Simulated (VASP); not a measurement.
Input of a VASP 6.6.1 run:

INCAR

```
SYSTEM = GdMg3
  ALGO = Normal
  EDIFF = 1E-6
  ENCUT = 600
  GGA = CA
  GGA_COMPAT = .FALSE.
  ISIF = 2
  ISMEAR = 0
  ISPIN = 2
  LASPH = .TRUE.
  LCHARG = .TRUE.
  LDAU = .TRUE.
  LDAUJ = 0 0
  LDAUL = 3 -1
  LDAUPRINT = 1
  LDAUTYPE = 2
  LDAUU = 5 0
  LELF = .TRUE.
  LMAXMIX = 6
  LORBIT = 11
  LREAL = .FALSE.
  LVHAR = .TRUE.
  LWAVE = .FALSE.
  MAGMOM = 7 0 0 0
  NBANDS = 24
  NELM = 200
  PREC = Accurate
  SIGMA = 0.05
```

Contents of KPOINTS:

```
k-points
0
G
  3 3 3
  0 0 0
```

The input POSCAR:

```
GdMg3
1.0
    0.0000000000      3.6549990924      3.6549990924
    3.6549990924      0.0000000000      3.6549990924
    3.6549990924      3.6549990924      0.0000000000
Gd Mg
1 3
Direct
    0.0000000000      0.0000000000      0.0000000000
    0.5000000000      0.5000000000      0.5000000000
    0.2500000000      0.2500000000      0.2500000000
    0.7500000000      0.7500000000      0.7500000000
```

Potentials or basis: VASP PAW PBE potentials, release 64 (Gd, Mg).

Command:

```sh
$ cat potpaw_PBE.64/Gd/POTCAR potpaw_PBE.64/Mg/POTCAR > POTCAR
$ mpirun -np 1 vasp_std > vasp.out
```

(1) What does it give for the net moment?

(2) Estimate the pressure.

(3) Predict the site moments.

Results:

(1) 7.33 μB per cell.

(2) -2.5 GPa.

(3) Gd +6.98; Mg -0.01, +0.01 (each value once) μB.

Caveat: the k points lie up to 0.50 Å⁻¹ apart; the PAW data sets were made with another functional, which shifts forces and pressure a little.

The LDA+U single point behind this (4 atoms in its input) needed 49 s (wall time) on one MPI rank of Intel Xeon 8481C. The host was shared with other jobs.
